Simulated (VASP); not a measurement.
# Si4W2Cl in VASP: further runs

Runs on Si4W2Cl. Level: PBE. Tasks: relaxation of the atoms.

Everything below comes from runs of VASP 6.6.1. Logs are shortened: lines on timing, memory, paths and dates and some standing lists are left out, and cuts for length are marked.

**1. The cell of the first run**

The cell holds a slab with vacuum, 7 atoms: a = 3.229 Å, b = 3.229 Å, c = 21.937 Å, α = 90.00°, β = 90.00°, γ = 90.00°.

**2. Relaxation of the atoms, PBE**

Contents of INCAR:

```
PREC = Accurate
ENCUT = 520
EDIFF = 1E-7
ISMEAR = 0
SIGMA = 0.1
LREAL = False
LASPH = True
NELM = 60
ALGO = Normal
ISIF = 2
LWAVE = False
LCHARG = False
LDIPOL = True
IDIPOL = 3
DIPOL = 0.5 0.5 0.364
GGA = PE
IBRION = 2
NSW = 36
EDIFFG = -0.025
```

Contents of KPOINTS:

```
regular mesh
0
Gamma
  8 8 1
```

Contents of POSCAR:

```
Si4W2Cl
1.0
    3.2292919632      0.0000000000      0.0000000000
    0.0000000000      3.2292919632      0.0000000000
    0.0000000000      0.0000000000     21.9372962356
Si W Cl
4 2 1
Selective dynamics
Direct
    0.0000000000      0.0000000000      0.1823378760  F F F
    0.0000000000      0.0000000000      0.3009901015  F F F
    0.5000000000      0.5000000000      0.3590107492  F F F
    0.5000000000      0.5000000000      0.4757786066  F F F
    0.5000000000      0.5000000000      0.2416639887  F F F
    0.0000000000      0.0000000000      0.4178382292  F F F
    0.5000000000      0.5000000000      0.5733293702  F F T
```

Potentials or basis: VASP PAW PBE potentials, release 64 (Si, W_sv, Cl).

The run is started by

```bash
$ cat potpaw_PBE.64/Si/POTCAR potpaw_PBE.64/W_sv/POTCAR potpaw_PBE.64/Cl/POTCAR > POTCAR
$ mpirun -np 1 vasp_std > vasp.out
```

OUTCAR:

```text
PREC = Accurate
   ENCUT = 520
   EDIFF = 1E-7
   ISMEAR = 0
   LREAL = False
   LASPH = True
   NELM = 60
   ISIF = 2
   GGA = PE
   IBRION = 2
   NSW = 36
   EDIFFG = -0.025

 ion  position               nearest neighbor table
   1  0.000  0.000  0.182-   2 2.60   5 2.63   5 2.63   5 2.63   5 2.63
   2  0.000  0.000  0.301-   6 2.56   1 2.60   3 2.61   3 2.61   3 2.61   3 2.61   5 2.63   5 2.63
                             5 2.63   5 2.63
   3  0.500  0.500  0.359-   4 2.56   5 2.57   2 2.61   2 2.61   2 2.61   2 2.61   6 2.62   6 2.62
                             6 2.62   6 2.62
   4  0.500  0.500  0.476-   7 2.14   3 2.56   6 2.61   6 2.61   6 2.61   6 2.61
   5  0.500  0.500  0.242-   3 2.57   1 2.63   1 2.63   1 2.63   1 2.63   2 2.63   2 2.63   2 2.63
                             2 2.63
   6  0.000  0.000  0.418-   2 2.56   4 2.61   4 2.61   4 2.61   4 2.61   3 2.62   3 2.62   3 2.62
                             3 2.62
   7  0.500  0.500  0.573-   4 2.14

  LATTYP: Found a simple tetragonal cell.
 ALAT       =     3.2292919632
 C/A-ratio  =     6.7932216986

  Lattice vectors:

 A1 = (   3.2292919632,   0.0000000000,   0.0000000000)
 A2 = (   0.0000000000,   3.2292919632,   0.0000000000)
 A3 = (   0.0000000000,   0.0000000000,  21.9372962356)

Analysis of symmetry for initial positions (statically):
=====================================================================
 Subroutine PRICEL returns:
 Original cell was already a primitive cell.

 Routine SETGRP: Setting up the symmetry group for a
 simple tetragonal supercell.

 Subroutine GETGRP returns: Found  8 space group operations
 (whereof  8 operations were pure point group operations)
 out of a pool of 16 trial point group operations.

The static configuration has the point symmetry C_4v.

Analysis of symmetry for dynamics (positions and initial velocities):
=====================================================================
 Subroutine PRICEL returns:
 Original cell was already a primitive cell.

 Routine SETGRP: Setting up the symmetry group for a
 simple tetragonal supercell.

 Subroutine GETGRP returns: Found  8 space group operations
 (whereof  8 operations were pure point group operations)
 out of a pool of 16 trial point group operations.

The dynamic configuration has the point symmetry C_4v.

Analysis of constrained symmetry for selective dynamics:
=====================================================================
 Subroutine PRICEL returns:
 Original cell was already a primitive cell.

 Routine SETGRP: Setting up the symmetry group for a
 simple tetragonal supercell.

 Subroutine GETGRP returns: Found  8 space group operations
 (whereof  8 operations were pure point group operations)
 out of a pool of 16 trial point group operations.

The constrained configuration has the point symmetry C_4v.

 Subroutine INISYM returns: Found  8 space group operations
 (whereof  8 operations are pure point group operations),
 and found     1 'primitive' translations

----------------------------------------------------------------------------------------

                                     Primitive cell

  volume of cell :     228.7693

  direct lattice vectors                    reciprocal lattice vectors
     3.229291963  0.000000000  0.000000000     0.309665404  0.000000000  0.000000000
     0.000000000  3.229291963  0.000000000     0.000000000  0.309665404  0.000000000
     0.000000000  0.000000000 21.937296236     0.000000000  0.000000000  0.045584469

  length of vectors
     3.229291963  3.229291963 21.937296236     0.309665404  0.309665404  0.045584469

  position of ions in fractional coordinates (direct lattice)
     0.000000000  0.000000000  0.182337876
     0.000000000  0.000000000  0.300990101
     0.500000000  0.500000000  0.359010749
     0.500000000  0.500000000  0.475778607
     0.500000000  0.500000000  0.241663989
     0.000000000  0.000000000  0.417838229
     0.500000000  0.500000000  0.573329370

  ion indices of the primitive-cell ions
   primitive index   ion index
                 1           1
                 2           2
                 3           3
                 4           4
                 5           5
                 6           6
                 7           7

----------------------------------------------------------------------------------------

 KPOINTS: regular mesh

Automatic generation of k-mesh.
 Grid dimensions read from file:
 generate k-points for:    8    8    1

 Generating k-lattice:

  Cartesian coordinates                     Fractional coordinates (reciprocal lattice)
     0.038708175  0.000000000  0.000000000     0.125000000  0.000000000  0.000000000
     0.000000000  0.038708175  0.000000000     0.000000000  0.125000000  0.000000000
     0.000000000  0.000000000  0.045584469     0.000000000  0.000000000  1.000000000

  Length of vectors
     0.038708175  0.038708175  0.045584469

  Shift w.r.t. Gamma in fractional coordinates (k-lattice)
     0.000000000  0.000000000  0.000000000

 Subroutine IBZKPT returns following result:
 ===========================================

 Found     15 irreducible k-points:

 Following reciprocal coordinates:
            Coordinates               Weight
  0.000000  0.000000  0.000000      1.000000
  0.125000  0.000000  0.000000      4.000000
  0.250000  0.000000  0.000000      4.000000
  0.375000  0.000000  0.000000      4.000000
  0.500000  0.000000  0.000000      2.000000
  0.125000  0.125000  0.000000      4.000000
  0.250000  0.125000  0.000000      8.000000
  0.375000  0.125000  0.000000      8.000000
  0.500000  0.125000  0.000000      4.000000
  0.250000  0.250000  0.000000      4.000000
  0.375000  0.250000  0.000000      8.000000
  0.500000  0.250000  0.000000      4.000000
  0.375000  0.375000  0.000000      4.000000
  0.500000  0.375000  0.000000      4.000000
  0.500000  0.500000  0.000000      1.000000
   k-points           NKPTS =     15   k-points in BZ     NKDIM =     15   number of bands    NBANDS=     30
   number of dos      NEDOS =    301   number of ions     NIONS =      7
   total plane-waves  NPLWV =  96768
   dimension x,y,z NGX =    24 NGY =   24 NGZ =  168
   dimension x,y,z NGXF=    48 NGYF=   48 NGZF=  336
   ions per type =               4   2   1
   NGX,Y,Z   is equivalent  to a cutoff of  12.36, 12.36, 12.73 a.u.
   NGXF,Y,Z  is equivalent  to a cutoff of  24.71, 24.71, 25.46 a.u.
 SYSTEM =  unknown system
   PREC   = accura    normal or accurate (medium, high low for compatibility)
   ISTART =      0    job   : 0-new  1-cont  2-samecut
   ICHARG =      2    charge: 1-file 2-atom 10-const
   ISPIN  =      1    spin polarized calculation?
   LNONCOLLINEAR =      F non collinear calculations
   LSORBIT =      F    spin-orbit coupling
   LASPH  =      T    aspherical Exc in radial PAW
   ENCUT  =  520.0 eV  38.22 Ry    6.18 a.u.   6.00  6.00 40.79*2*pi/ulx,y,z
   NELM   =     60;   NELMIN=  2; NELMDL= -5     # of ELM steps
   EDIFF  = 0.1E-06   stopping-criterion for ELM
   LREAL  =      F    real-space projection
   EDIFFG = -.3E-01   stopping-criterion for IOM
   NSW    =     36    number of steps for IOM
   IBRION =      2    ionic relax: 0-MD 1-quasi-New 2-CG
   NFREE  =      1    steps in history (QN), initial steepest desc. (CG)
   ISIF   =      2    stress and relaxation
   ISYM   =      2    0-nonsym 1-usesym 2-fastsym
   POTIM  = 0.5000    time-step for ionic-motion
   TEBEG  =    0.0;   TEEND  =   0.0 temperature during run
   PSTRESS=    0.0 pullay stress
   NELECT =      51.0000    total number of electrons
   NUPDOWN=      -1.0000    fix difference up-down
   EMIN   =  10.00;   EMAX   =-10.00  energy-range for DOS
   EFERMI =   0.00;   METHOD = LEGACY
   ISMEAR =     0;   SIGMA  =   0.10  broadening in eV -4-tet -1-fermi 0-gaus
   EFERMI_NEDOS =   21; number of points for ismear=-14 and -15
   IALGO  =     38    algorithm
   IMIX   =      4    mixing-type and parameters
     AMIX     =   0.40;   BMIX     =  1.00
     AMIX_MAG =   1.60;   BMIX_MAG =  1.00
  volume/ion in A,a.u.               =      32.68       220.54
  Fermi-wavevector in a.u.,A,eV,Ry     =   0.992656  1.875849 13.406730  0.985367
  Thomas-Fermi vector in A             =   2.124484
   LORBIT       =      0    0 simple, 1 ext, 2 COOP (PROOUT), +10 PAW based schemes
   GGA     = PE    functional components
   LHFCALC =     F    Hartree Fock is set to
   AEXX    =    0.0000 exact exchange contribution
   IVDW    =     0    specifies the selected vdW correction
   LEPSILON=     F    determine dielectric tensor
   LRPA    =     F    only Hartree local field effects (RPA)
 conjugate gradient relaxation of ions
 non-spin polarized calculation
 Gauss-broadening in eV      SIGMA  =   0.10
  energy-cutoff  :      520.00
  volume of cell :      228.77
 maximum number of plane-waves:      6214
   NGX = 13   NGY = 13   NGZ = 81

 dipolmoment           0.000000      0.000000     -0.054867 electrons x Angstroem

--------------------------------------- Ionic step        1  -------------------------------------------

 number of electron      50.9999999 magnetization

 Free energy of the ion-electron system (eV)
  ---------------------------------------------------
  ext. energy  EPLUGINS =         0.00000000
  ---------------------------------------------------
  free energy    TOTEN  =       -50.17684126 eV

  energy without entropy =      -50.14842404  energy(sigma->0) =      -50.16263265

------------------------ aborting loop because EDIFF is reached ----------------------------------------

  FORCE on cell =-STRESS in cart. coord.  units (eV):
  Direction    XX          YY          ZZ          XY          YZ          ZX
  --------------------------------------------------------------------------------------
  -------------------------------------------------------------------------------------
  Total       -0.3464510     -0.3464510     -2.5428507      0.0000000     -0.0000000      0.0000000
  in kB       -2.4263572     -2.4263572    -17.8087613      0.0000000     -0.0000000      0.0000000
  external PRESSURE =      -7.5538252 kB  Pullay stress =       0.0000000 kB
[... 69 lines left out ...]
--------------------------------------- Ionic step        3  -------------------------------------------

 number of electron      50.9999999 magnetization

 dipolmoment           0.000000      0.000000      0.055370 electrons x Angstroem

 Free energy of the ion-electron system (eV)
  ---------------------------------------------------
  ext. energy  EPLUGINS =         0.00000000
  ---------------------------------------------------
  free energy    TOTEN  =       -50.23316279 eV

  energy without entropy =      -50.20561595  energy(sigma->0) =      -50.21938937

 E-fermi :   1.8402     XC(G=0):  -6.1332

 val. band max:        1.8398897932   @ k =   0.2500   0.1250   0.0000
 cond. band min:       1.8411520604   @ k =   0.3750   0.0000   0.0000
 fundamental gap:      0.0012622672
 Fermi energy:         1.8402288049

 k-point     1 :       0.0000    0.0000    0.0000
  band No.  band energies     occupation
      1     -71.9715      2.00000
      2     -71.9292      2.00000
      3     -36.2122      2.00000
      4     -36.2023      2.00000
      5     -36.2023      2.00000
      6     -36.1889      2.00000
[... 484 lines left out ...]
     29       4.8371      0.00000
     30       4.9276      0.00000

------------------------ aborting loop because EDIFF is reached ----------------------------------------

 vacuum level on the upper side and lower side of the slab       (xc-potential included)         0.456        -0.481

  FORCE on cell =-STRESS in cart. coord.  units (eV):
  Direction    XX          YY          ZZ          XY          YZ          ZX
  --------------------------------------------------------------------------------------
  -------------------------------------------------------------------------------------
  Total       -0.4337920     -0.4337920      0.2172104      0.0000000      0.0000000      0.0000000
  in kB       -3.0380461     -3.0380461      1.5212249      0.0000000      0.0000000      0.0000000
  external PRESSURE =      -1.5182891 kB  Pullay stress =       0.0000000 kB
[... 22 lines left out ...]
  FREE ENERGIE OF THE ION-ELECTRON SYSTEM (eV)
  ---------------------------------------------------
  free  energy   TOTEN  =       -50.2331627943 eV

  energy  without entropy=      -50.2056159488  energy(sigma->0) =      -50.21938937

 reached required accuracy - stopping structural energy minimisation

 vacuum level on the upper side and lower side of the slab         7.177         6.216
```

Wall time 3 min (1 thread of Intel Xeon 6975P-C (Granite Rapids), shared host); peak memory 0.37 GiB.

Results:

```yaml
Free_energy: -50.2332 eV
Energy_gained_by_relaxing: 8.0 meV/atom
Ionic_steps: 3
Band_gap_on_the_k_mesh: zero (an odd number of electrons rules out a gap without spin polarisation)
```

The path:
```
step  energy change (eV)  largest force on free atoms (eV/Å)  pressure (GPa)
   1              0.0000                              1.2488           -0.76
   2             -0.0512                              0.4111           -0.35
   3             -0.0563                              0.0040           -0.15
```

Final structure:
```
CELL_PARAMETERS angstrom
3.22929 0.00000 0.00000
0.00000 3.22929 0.00000
0.00000 0.00000 21.93730
ATOMIC_POSITIONS crystal
Si 0.00000 0.00000 0.18234
Si 0.00000 0.00000 0.30099
Si 0.50000 0.50000 0.35901
Si 0.50000 0.50000 0.47578
W 0.50000 0.50000 0.24166
W 0.00000 0.00000 0.41784
Cl 0.50000 0.50000 0.56946
```

Caveat: spin-orbit coupling is left out, which moves the levels of the heavy elements; an odd number of electrons without spin polarisation forces a metal; a magnetic or distorted state may lie lower.

**3. Relaxation of the atoms, PBE**

Contents of INCAR:

```
SYSTEM = Si4W2Cl
PREC = Accurate
ENCUT = 520
EDIFF = 1E-7
ISMEAR = 0
SIGMA = 0.1
LREAL = .False.
LASPH = .True.
NELM = 100
ALGO = Normal
ISIF = 2
LWAVE = .False.
LCHARG = .False.
LDIPOL = .True.
IDIPOL = 3
DIPOL = 0.5 0.5 0.363
GGA = PE
IBRION = 2
NSW = 36
EDIFFG = -0.025
```

Contents of KPOINTS:

```
Automatic mesh
0
Gamma
  8 8 1
  0 0 0
```

POSCAR, as its differences from that of step 2:

```diff
@@ -15,2 +15,2 @@
     0.0000000000      0.0000000000      0.4178382292  F F F
-    0.5000000000      0.5000000000      0.5733293702  F F T
+    1.0000000000      1.0000000000      0.5609410163  F F T
```

Potentials or basis: VASP PAW PBE potentials, release 64 (Si, W_sv, Cl).

The run is started by

```bash
$ cat potpaw_PBE.64/Si/POTCAR potpaw_PBE.64/W_sv/POTCAR potpaw_PBE.64/Cl/POTCAR > POTCAR
$ mpirun -np 1 vasp_std > vasp.out
```

Run time: 6.1 min. Hardware: 1 thread of Intel Xeon 6975P-C (Granite Rapids), shared host; peak memory 0.36 GiB.

Results (log left out):

```yaml
Free_energy: -49.3066 eV
Energy_gained_by_relaxing: 26.5 meV/atom
Ionic_steps: 6
Band_gap_on_the_k_mesh: zero (an odd number of electrons rules out a gap without spin polarisation)
```

Step by step:
```csv
step,energy change (eV),largest force on free atoms (eV/Å),pressure (GPa)
1,0.0000,1.0860,-0.76
2,-0.0533,0.9491,-0.61
3,-0.1656,0.4321,-0.10
4,-0.0442,1.3201,1.41
5,-0.1852,0.0637,0.20
6,-0.1856,0.0019,0.25
```

Final structure:
```
Si W Cl
1.0
     3.22929    0.00000    0.00000
     0.00000    3.22929    0.00000
     0.00000    0.00000   21.93730
Si W Cl
4 2 1
Direct
  0.00000 0.00000 0.18234
  0.00000 0.00000 0.30099
  0.50000 0.50000 0.35901
  0.50000 0.50000 0.47578
  0.50000 0.50000 0.24166
  0.00000 0.00000 0.41784
  0.00000 0.00000 0.54727
```

Levels at points of the mesh, in eV from the Fermi level:
| k point | band 24 | band 25 | band 26 | band 27 | band 28 | band 29 |
| --- | --- | --- | --- | --- | --- | --- |
| (0.00, 0.00, 0.00) | -0.53 | 0.68 | 0.70 | 0.97 | 1.04 | 1.04 |
| (0.50, 0.00, 0.00) | -0.26 | -0.22 | -0.09 | 0.59 | 1.34 | 2.64 |
| (0.50, 0.50, 0.00) | -1.89 | -1.87 | -1.87 | 0.77 | 2.02 | 2.93 |

Caveat: spin-orbit coupling is left out, which moves the levels of the heavy elements; an odd number of electrons without spin polarisation forces a metal; a magnetic or distorted state may lie lower.

The gap in the log of VASP goes by the Fermi energy; the results here count the filled bands.